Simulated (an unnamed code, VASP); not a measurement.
## NbSi2 in VASP and in the unnamed code

INCAR

```
SYSTEM = NbSi2
PREC     = Accurate       ! precision mode
ENCUT    = 500            ! plane-wave cutoff, eV
EDIFF    = 1E-7           ! SCF threshold, eV
ISMEAR   = 0              ! smearing method
SIGMA    = 0.1            ! smearing width, eV
LREAL    = .FALSE.        ! projectors in reciprocal space
LASPH    = .TRUE.         ! aspherical terms in the spheres
NELM     = 120            ! most SCF steps
ALGO     = Normal         ! electronic algorithm
ISIF     = 3              ! what is computed and relaxed
LWAVE    = .FALSE.        ! write WAVECAR
LCHARG   = .FALSE.        ! write CHGCAR
GGA      = PS             ! functional
IBRION   = 2              ! ionic algorithm
NSW      = 100            ! ionic steps
EDIFFG   = -0.005         ! ionic threshold
GGA_COMPAT= .FALSE.      
NELMIN   = 4
```

The input KPOINTS:

```
regular mesh
0
G
  10 10 7
  0 0 0
```

POSCAR

```
NbSi2
1.0
    4.7970000000      0.0000000000      0.0000000000
   -2.3985000000      4.1543238619      0.0000000000
    0.0000000000      0.0000000000      6.5920000000
Nb Si
3 6
Direct
    0.5000000000      0.0000000000      0.5000000000
    0.5000000000      0.5000000000      0.8333333333
    0.0000000000      0.5000000000      0.1666666667
    0.1599000000      0.3198000000      0.5000000000
    0.8401000000      0.1599000000      0.8333333333
    0.6802000000      0.8401000000      0.1666666667
    0.8401000000      0.6802000000      0.5000000000
    0.1599000000      0.8401000000      0.8333333333
    0.3198000000      0.1599000000      0.1666666667
```

Input for the unnamed code:

```yaml
crystal:
  lattice:
    - [4.797, 0.0, 0.0]
    - [-2.3985, 4.1543238619, 0.0]
    - [0.0, 0.0, 6.592]
  atoms:
    - { symbol: Nb, position: [0.5, 0.0, 0.5] }
    - { symbol: Nb, position: [0.5, 0.5, 0.8333333333] }
    - { symbol: Nb, position: [0.0, 0.5, 0.1666666667] }
    - { symbol: Si, position: [0.1599, 0.3198, 0.5] }
    - { symbol: Si, position: [0.8401, 0.1599, 0.8333333333] }
    - { symbol: Si, position: [0.6802, 0.8401, 0.1666666667] }
    - { symbol: Si, position: [0.8401, 0.6802, 0.5] }
    - { symbol: Si, position: [0.1599, 0.8401, 0.8333333333] }
    - { symbol: Si, position: [0.3198, 0.1599, 0.1666666667] }
scf:
  occupations: { method: gaussian, width: 0.1 }
output:
  forces: true
  stress: true
  eigenvalues: true
hamiltonian:
  xc: pbesol
kpoints:
  mp_grid: { grid: [10, 10, 7] }
relax:
  f_tol: 0.005
  max_steps: 80
  cell: { stress_tol: 0.03 }
```

Alike in both runs: task relaxation of cell and atoms; functional PBEsol; k mesh 10 × 10 × 7; occupations gaussian, width 0.1 eV; no spin polarisation.

|  | VASP | unnamed code |
| --- | --- | --- |
| version | VASP 6.6.1 | unnamed code |
| potentials or method | VASP PAW PBE potentials, release 64 (Nb_sv, Si) | scalar-relativistic, plane waves, PAW |
| plane-wave cutoff (eV) | 500 | 420 |
| valence electrons in the cell | 63 | 63 |

VASP gave:

* gap on the k mesh at the Fermi level, each at its own relaxed structure (eV): none
* relaxed volume (Å³/atom): 14.38
* relaxed length of the cell vector where the two differ most in proportion (Å): 4.767

Q: What did the unnamed code give for the same quantities?

A: gap on the k mesh at the Fermi level, each at its own relaxed structure (eV): none; relaxed volume (Å³/atom): 14.38; relaxed length of the cell vector where the two differ most in proportion (Å): 4.768.

VASP's potentials were made for PBE, not for PBEsol. A gap of «none» marks a metal or a gap that the smearing closes.

Time and hardware:

|  | VASP | unnamed code |
| --- | --- | --- |
| wall time | not given | 11 s |
| run on | 1 core | 12 threads |
| processor | Intel Xeon 6975P-C (Granite Rapids) | Intel Xeon Platinum 8488C (Sapphire Rapids) |
| launch command | `mpirun -np 1 vasp_std > vasp.out` | `dft run input.yaml --threads 12 --pin off --max-ram 30720MiB --backend cpu --events-out ev --progress --plain --runs-dir out` |

Each run was timed once on a shared host, so it is rough. The unnamed code's time covers its whole relaxation, of 5 steps. The unnamed code was a development build.
